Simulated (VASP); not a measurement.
# PtSe2S: single point with PBE+D3(BJ)

The system is PtSe2S, a slab with vacuum.

```xyz
4
Lattice="3.7070 0.0000 0.0000 -1.8535 3.2104 0.0000 0.0000 0.0000 19.6491" Properties=species:S:1:pos:R:3 pbc="T T T"
Se    1.8535    1.0701    4.0000
Se    0.0000    2.1403    6.6491
Pt    0.0000    0.0000    5.3245
S     1.2357    1.4268   10.6591
```

```
Program                : VASP 6.6.1
Task                   : single point
Functional             : PBE
Dispersion             : D3(BJ)
Potentials or basis    : VASP PAW PBE potentials, release 64 (Se, Pt, S)
Cutoff                 : 400 eV
k mesh                 : 9 × 9 × 1
Occupations            : gaussian, width 0.05 eV
Spin                   : collinear spin
Starting moments       : [0.0, 0.0, 0.0, 2.0] μB
Dipole correction      : yes
Further INCAR settings : ALGO = Normal; EDIFF = 1e-06; NBANDS = 26; NELMDL = -8
```

The largest force is 0.108 eV/Å. The band gap on the k mesh is zero (filled and empty bands overlap) and the net moment is 2.00 μB per cell. The site moments are Se +0.01; Pt +0.01; S +1.18 μB and the valence electrons inside the program's atomic spheres are Se 3.78; Pt 9.37; S 3.47. The dispersion energy per atom is -0.265 eV.

Forces on the atoms (eV/Å):
```
Se   0.000  0.000 -0.005
Se   0.007 -0.004  0.058
Pt  -0.002  0.001  0.055
S   -0.005  0.003 -0.108
```

Levels at points of the mesh, in eV from the Fermi level:
Spin up:
```
           k point  band 11  band 12  band 13  band 14  band 15  band 16  band 17  band 18  band 19  band 20
(0.00, 0.00, 0.00)    -0.95    -0.43    -0.43    -0.36    -0.36     2.61     2.61     4.31     5.09     5.37
```
Spin down:
```csv
k point,band 10,band 11,band 12,band 13,band 14,band 15,band 16,band 17
"(0.00, 0.00, 0.00)",-1.10,-0.35,-0.35,-0.21,1.36,1.36,2.61,2.61
```

It took 18 min on 1 thread of Oxide Virtual Turin-like Processor, on a shared host, peak memory 0.39 GiB.

Caveat: spin-orbit coupling is left out, which moves the levels of the heavy elements.
